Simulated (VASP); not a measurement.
Input of a VASP 6.6.1 run:

INCAR

```
SYSTEM = TaAlMo3
PREC     = Accurate       ! precision mode
ENCUT    = 520            ! plane-wave cutoff, eV
EDIFF    = 1E-6           ! SCF threshold, eV
ISMEAR   = 0              ! smearing method
SIGMA    = 0.1            ! smearing width, eV
LREAL    = .FALSE.        ! projectors in reciprocal space
LASPH    = .TRUE.         ! aspherical terms in the spheres
NELM     = 100            ! most SCF steps
ALGO     = Fast           ! electronic algorithm
ISIF     = 2              ! what is computed and relaxed
LWAVE    = .FALSE.        ! write WAVECAR
LCHARG   = .TRUE.         ! write CHGCAR
GGA      = PE             ! functional
LELF     = .TRUE.         ! ELF
LVHAR    = .TRUE.       
NBANDS   = 36             ! bands
```

The input KPOINTS:

```
Automatic mesh
0
G
  8 8 8
  0 0 0
```

Contents of POSCAR:

```
TaAlMo3
1.0
    4.5112840123      0.0000000000      0.0000000000
    0.0000000000      4.5112840123      0.0000000000
    0.0000000000      0.0000000000      4.5112840123
Ta Al Mo
1 1 3
Direct
    0.0000000000      0.0000000000      0.0000000000
    0.5000000000      0.5000000000      0.5000000000
    0.0000000000      0.5000000000      0.5000000000
    0.5000000000      0.0000000000      0.5000000000
    0.5000000000      0.5000000000      0.0000000000
```

Potentials or basis: VASP PAW PBE potentials, release 64 (Ta_pv, Al, Mo_sv).

The run is started by

```sh
$ cat potpaw_PBE.64/Ta_pv/POTCAR potpaw_PBE.64/Al/POTCAR potpaw_PBE.64/Mo_sv/POTCAR > POTCAR
$ mpirun -np 1 vasp_std > vasp.out
```

Q: What does it give for the band gap on the k mesh?

A: Zero (bands 28 and 29 overlap by 1.28 eV).

Q: Estimate the pressure.

A: 0.2 GPa.

Caveat: spin-orbit coupling is left out, which moves the levels of the heavy elements.

Cost: a run of the PBE single point behind this (5 atoms in its input) took 2.1 min of wall time on one MPI rank of Intel Xeon Platinum 8488C (Sapphire Rapids). The host was shared with other jobs.
